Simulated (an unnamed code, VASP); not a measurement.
# One calculation of As, two programs

File INCAR:

```
SYSTEM = As
  PREC = Accurate
  ENCUT = 520
  EDIFF = 1E-6
  ISMEAR = -1
  SIGMA = 0.1
  LREAL = .False.
  LASPH = .True.
  NELM = 60
  ALGO = Normal
  ISIF = 2
  LWAVE = .False.
  LCHARG = .False.
  NBANDS = 8
```

Contents of KPOINTS:

```
regular mesh
0
Gamma
  15 15 15
  0 0 0
```

POSCAR

```
As
1.0
   -1.7092886324      1.7092886324      1.7092886324
    1.7092886324     -1.7092886324      1.7092886324
    1.7092886324      1.7092886324     -1.7092886324
As
1
Direct
    0.0000000000      0.0000000000      0.0000000000
```

Input for the unnamed code:

```yaml
crystal:
  lattice:
    - [-1.7092886324, 1.7092886324, 1.7092886324]
    - [1.7092886324, -1.7092886324, 1.7092886324]
    - [1.7092886324, 1.7092886324, -1.7092886324]
  atoms:
    - { symbol: As, position: [0.0, 0.0, 0.0] }
hamiltonian:
  xc: lda
  pseudopotentials:
    kind: paw
    paw:
      As: "pseudopotentials/As.paw"
basis:
  ecutwfc: 420
  fft_grid_basis: typed
kpoints:
  mp_grid: { grid: [15, 15, 15], shift: [0, 0, 0] }
magnetization:
  spin_polarized: false
scf:
  occupations: { method: fermi_dirac, width: 0.1 }
  lower_state_search: "off"
output:
  stress: true
  write_density: true
  write_potential: true
  elf: true
  volumetric_format: npy
```

Alike in both runs: task single point; functional LDA; k mesh 15 × 15 × 15; occupations fermi-dirac, width 0.1 eV; no spin polarisation.

|  | VASP | unnamed code |
| --- | --- | --- |
| version | VASP 6.6.1 | unnamed code |
| potentials or method | VASP PAW LDA potentials, release 64 (As), cutoff 520 eV | plane waves (420 eV) with PAW, scalar-relativistic |
| valence electrons in the cell | 5 | 15 |

The unnamed code gave:

```
pressure (GPa) : -8.4
```

Question: What did VASP give for the same quantities?

Answer: Pressure (GPa): -8.3.

LDA's correlation is that of Perdew and Zunger in VASP and of Perdew and Wang (1992) in the unnamed code. VASP's potentials hold 5 valence electrons a cell and the unnamed code's 15, so a difference there can come from the potentials and not from the codes.

Cost of the runs:

- unnamed code: 1.4 s of wall time on 2 threads of an Arm Neoverse V1.

Each time is that of a single run on a host shared with other jobs, which can slow it. A run may also have computed things that aren't shown. The unnamed code was a development build. These times show the scale of the cost.
